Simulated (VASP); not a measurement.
# C (R-3m) in VASP: further runs, part 2 of 2

VASP 6.6.1. The steps go on from the part before.

### 3 Single point, LDA (strained cell)

The input, INCAR:

```
SYSTEM = C
ALGO     = Normal         ! electronic algorithm
EDIFF    = 1E-6           ! SCF threshold, eV
ENCUT    = 600            ! plane-wave cutoff, eV
GGA      = CA             ! functional
GGA_COMPAT= .False.      
ISIF     = 2              ! what is computed and relaxed
ISMEAR   = 0              ! smearing method
LASPH    = .True.         ! aspherical terms in the spheres
LCHARG   = .False.        ! write CHGCAR
LREAL    = .False.        ! projectors in reciprocal space
LWAVE    = .False.        ! write WAVECAR
NBANDS   = 11             ! bands
NELM     = 120            ! most SCF steps
PREC     = Accurate       ! precision mode
SIGMA    = 0.02           ! smearing width, eV
```

The input, KPOINTS:

```
k-points
0
Gamma
  9 9 9
  0 0 0
```

The input, POSCAR:

```
C
1.0
   -0.0126259390      1.7707789792      1.7707789792
    1.7707789792     -0.0126259390      1.7707789792
    1.7707789792      1.7707789792     -0.0126259390
C
2
Direct
   -0.0000942542     -0.0000942542     -0.0000942542
    0.2500942542      0.2500942542      0.2500942542
```

Potentials or basis: VASP PAW LDA potentials, release 64 (C).

Started as:

```bash
cat potpaw_LDA.64/C/POTCAR > POTCAR
mpirun -np 1 vasp_std > vasp.out
```

OUTCAR:

```text
SYSTEM = C
   EDIFF = 1E-6
   ENCUT = 600
   GGA = CA
   ISIF = 2
   ISMEAR = 0
   LASPH = .True.
   LREAL = .False.
   NELM = 120
   PREC = Accurate

 ion  position               nearest neighbor table
   1  1.000  1.000  1.000-   2 1.53   2 1.54   2 1.54   2 1.54
   2  0.250  0.250  0.250-   1 1.53   1 1.54   1 1.54   1 1.54

  LATTYP: Found a trigonal (rhomboedric) cell.
 ALAT       =     2.5042914768
 COS(alpha) =     0.4928573109

  Lattice vectors:

 A1 = (  -0.0126259390,   1.7707789792,   1.7707789792)
 A2 = (   1.7707789792,  -0.0126259390,   1.7707789792)
 A3 = (   1.7707789792,   1.7707789792,  -0.0126259390)

Analysis of symmetry for initial positions (statically):
=====================================================================
 Subroutine PRICEL returns:
 Original cell was already a primitive cell.

 Routine SETGRP: Setting up the symmetry group for a
 trigonal (rhombohedral) supercell.

 Subroutine GETGRP returns: Found 12 space group operations
 (whereof  6 operations were pure point group operations)
 out of a pool of 12 trial point group operations.

The static configuration has the point symmetry C_3v.
 The point group associated with its full space group is D_3d.

Analysis of symmetry for dynamics (positions and initial velocities):
=====================================================================
 Subroutine PRICEL returns:
 Original cell was already a primitive cell.

 Routine SETGRP: Setting up the symmetry group for a
 trigonal (rhombohedral) supercell.

 Subroutine GETGRP returns: Found 12 space group operations
 (whereof  6 operations were pure point group operations)
 out of a pool of 12 trial point group operations.

The dynamic configuration has the point symmetry C_3v.
 The point group associated with its full space group is D_3d.

 Subroutine INISYM returns: Found 12 space group operations
 (whereof  6 operations are pure point group operations),
 and found     1 'primitive' translations

----------------------------------------------------------------------------------------

                                     Primitive cell

  volume of cell :      11.2239

  direct lattice vectors                    reciprocal lattice vectors
    -0.012625939  1.770778979  1.770778979    -0.279359486  0.281365669  0.281365669
     1.770778979 -0.012625939  1.770778979     0.281365669 -0.279359486  0.281365669
     1.770778979  1.770778979 -0.012625939     0.281365669  0.281365669 -0.279359486

  length of vectors
     2.504291477  2.504291477  2.504291477     0.486184124  0.486184124  0.486184124

  position of ions in fractional coordinates (direct lattice)
     0.999905746  0.999905746  0.999905746
     0.250094254  0.250094254  0.250094254

  ion indices of the primitive-cell ions
   primitive index   ion index
                 1           1
                 2           2

----------------------------------------------------------------------------------------

 KPOINTS: k-points

Automatic generation of k-mesh.
 Grid dimensions read from file:
 generate k-points for:    9    9    9

 Generating k-lattice:

  Cartesian coordinates                     Fractional coordinates (reciprocal lattice)
    -0.031039943  0.031262852  0.031262852     0.111111111  0.000000000 -0.000000000
     0.031262852 -0.031039943  0.031262852     0.000000000  0.111111111 -0.000000000
     0.031262852  0.031262852 -0.031039943     0.000000000  0.000000000  0.111111111

  Length of vectors
     0.054020458  0.054020458  0.054020458

  Shift w.r.t. Gamma in fractional coordinates (k-lattice)
     0.000000000  0.000000000  0.000000000

 Subroutine IBZKPT returns following result:
 ===========================================

 Found     85 irreducible k-points:

 Following reciprocal coordinates:
            Coordinates               Weight
  0.000000  0.000000  0.000000      1.000000
  0.111111  0.000000  0.000000      6.000000
  0.222222  0.000000  0.000000      6.000000
  0.333333 -0.000000 -0.000000      6.000000
  0.444444  0.000000  0.000000      6.000000
  0.111111  0.111111  0.000000      6.000000
[... 16 lines left out ...]
 -0.333333  0.333333  0.000000      6.000000
  0.444444  0.444444  0.000000      6.000000
 [... further k-points ...]
   k-points           NKPTS =     85   k-points in BZ     NKDIM =     85   number of bands    NBANDS=     11
   number of dos      NEDOS =    301   number of ions     NIONS =      2
   total plane-waves  NPLWV =   8000
   dimension x,y,z NGX =    20 NGY =   20 NGZ =   20
   dimension x,y,z NGXF=    40 NGYF=   40 NGZF=   40
   ions per type =               2
   NGX,Y,Z   is equivalent  to a cutoff of  13.28, 13.28, 13.28 a.u.
   NGXF,Y,Z  is equivalent  to a cutoff of  26.55, 26.55, 26.55 a.u.
 SYSTEM =  C
   PREC   = accura    normal or accurate (medium, high low for compatibility)
   ISTART =      0    job   : 0-new  1-cont  2-samecut
   ICHARG =      2    charge: 1-file 2-atom 10-const
   ISPIN  =      1    spin polarized calculation?
   LNONCOLLINEAR =      F non collinear calculations
   LSORBIT =      F    spin-orbit coupling
   LASPH  =      T    aspherical Exc in radial PAW
   ENCUT  =  600.0 eV  44.10 Ry    6.64 a.u.   5.00  5.00  5.00*2*pi/ulx,y,z
   NELM   =    120;   NELMIN=  2; NELMDL= -5     # of ELM steps
   EDIFF  = 0.1E-05   stopping-criterion for ELM
   LREAL  =      F    real-space projection
[... 7 lines left out ...]
   TEBEG  =    0.0;   TEEND  =   0.0 temperature during run
   PSTRESS=    0.0 pullay stress
   NELECT =       8.0000    total number of electrons
   NUPDOWN=      -1.0000    fix difference up-down
   EMIN   =  10.00;   EMAX   =-10.00  energy-range for DOS
   EFERMI =   0.00;   METHOD = LEGACY
   ISMEAR =     0;   SIGMA  =   0.02  broadening in eV -4-tet -1-fermi 0-gaus
   EFERMI_NEDOS =   21; number of points for ismear=-14 and -15
   IALGO  =     38    algorithm
   IMIX   =      4    mixing-type and parameters
     AMIX     =   0.40;   BMIX     =  1.00
     AMIX_MAG =   1.60;   BMIX_MAG =  1.00
  volume/ion in A,a.u.               =       5.61        37.87
  Fermi-wavevector in a.u.,A,eV,Ry     =   1.462369  2.763477 29.096389  2.138524
  Thomas-Fermi vector in A             =   2.578591
   LORBIT       =      0    0 simple, 1 ext, 2 COOP (PROOUT), +10 PAW based schemes
   GGA     = CA    functional components
   LHFCALC =     F    Hartree Fock is set to
   AEXX    =    0.0000 exact exchange contribution
   IVDW    =     0    specifies the selected vdW correction
   LEPSILON=     F    determine dielectric tensor
   LRPA    =     F    only Hartree local field effects (RPA)
 non-spin polarized calculation
 Gauss-broadening in eV      SIGMA  =   0.02
  energy-cutoff  :      600.00
  volume of cell :       11.22
 maximum number of plane-waves:       383
   NGX =  9   NGY =  9   NGZ =  9

 number of electron       7.9999999 magnetization

 Free energy of the ion-electron system (eV)
  ---------------------------------------------------
  ext. energy  EPLUGINS =         0.00000000
  ---------------------------------------------------
  free energy    TOTEN  =       -20.24518920 eV

  energy without entropy =      -20.24518920  energy(sigma->0) =      -20.24518920

 E-fermi :  10.1529     XC(G=0): -13.5510

 val. band max:        9.8977461865   @ k =   0.0000   0.0000   0.0000
 cond. band min:      14.0242286398   @ k =   0.3333   0.3333  -0.0000
 fundamental gap:      4.1264824533
 Fermi energy:        10.1528994658

 k-point     1 :       0.0000    0.0000    0.0000
  band No.  band energies     occupation
      1     -11.5822      2.00000
      2       9.8676      2.00000
      3       9.8676      2.00000
      4       9.8977      2.00000
      5      15.3505      0.00000
      6      15.3505      0.00000
      7      15.6447      0.00000
      8      23.6871      0.00000
      9      29.0251      0.00000
     10      36.6308      0.00000
     11      36.6308      0.00000
[... 309 lines left out ...]
 k-point    24 :       0.4444    0.4444    0.0000
  band No.  band energies     occupation
      1      -4.5385      2.00000
      2      -0.9671      2.00000
      3       3.5593      2.00000
      4       3.7123      2.00000
      5      14.1806      0.00000
      6      15.3032      0.00000
      7      26.2755      0.00000
      8      26.3006      0.00000
      9      32.5717      0.00000
     10      33.2205      0.00000
     11      42.6045      0.00000

 [... further k-points ...]

------------------------ aborting loop because EDIFF is reached ----------------------------------------

  FORCE on cell =-STRESS in cart. coord.  units (eV):
  Direction    XX          YY          ZZ          XY          YZ          ZX
  --------------------------------------------------------------------------------------
  -------------------------------------------------------------------------------------
  Total       -0.5421880     -0.5421880     -0.5421880      0.2857003      0.2857003      0.2857003
  in kB      -77.3957845    -77.3957845    -77.3957845     40.7828924     40.7828924     40.7828924
  external PRESSURE =     -77.3957845 kB  Pullay stress =       0.0000000 kB

 VOLUME and BASIS-vectors are now :
 -----------------------------------------------------------------------------
  energy-cutoff  :      600.00
  volume of cell :       11.22
      direct lattice vectors                 reciprocal lattice vectors
    -0.012625939  1.770778979  1.770778979    -0.279359486  0.281365669  0.281365669
     1.770778979 -0.012625939  1.770778979     0.281365669 -0.279359486  0.281365669
     1.770778979  1.770778979 -0.012625939     0.281365669  0.281365669 -0.279359486

 POSITION                                       TOTAL-FORCE (eV/Angst)
 -----------------------------------------------------------------------------------
      3.52860      3.52860      3.52860        -0.002288     -0.002288     -0.002288
      0.88257      0.88257      0.88257         0.002288      0.002288      0.002288
 -----------------------------------------------------------------------------------
    total drift:                               -0.000000     -0.000000     -0.000000

  FREE ENERGIE OF THE ION-ELECTRON SYSTEM (eV)
  ---------------------------------------------------
  free  energy   TOTEN  =       -20.2451892009 eV

  energy  without entropy=      -20.2451892009  energy(sigma->0) =      -20.24518920
```

It took 8.3 s on 1 thread of Intel Xeon 8481C, shared host; peak memory 0.12 GiB.

Results:

| Item | Value |
| --- | --- |
| Free energy | -20.2452 eV |
| Pressure | -7.7 GPa |
| Largest force | 0.004 eV/Å |
| Band gap on the k mesh | 4.13 eV (least direct gap 5.45 eV) |

Forces on the atoms (eV/Å):
```
C   -0.002 -0.002 -0.002
C    0.002  0.002  0.002
```

Caveat: the cell differs from its parent crystal (strained cell); the cell stands under tension. A k mesh can miss the band edges.
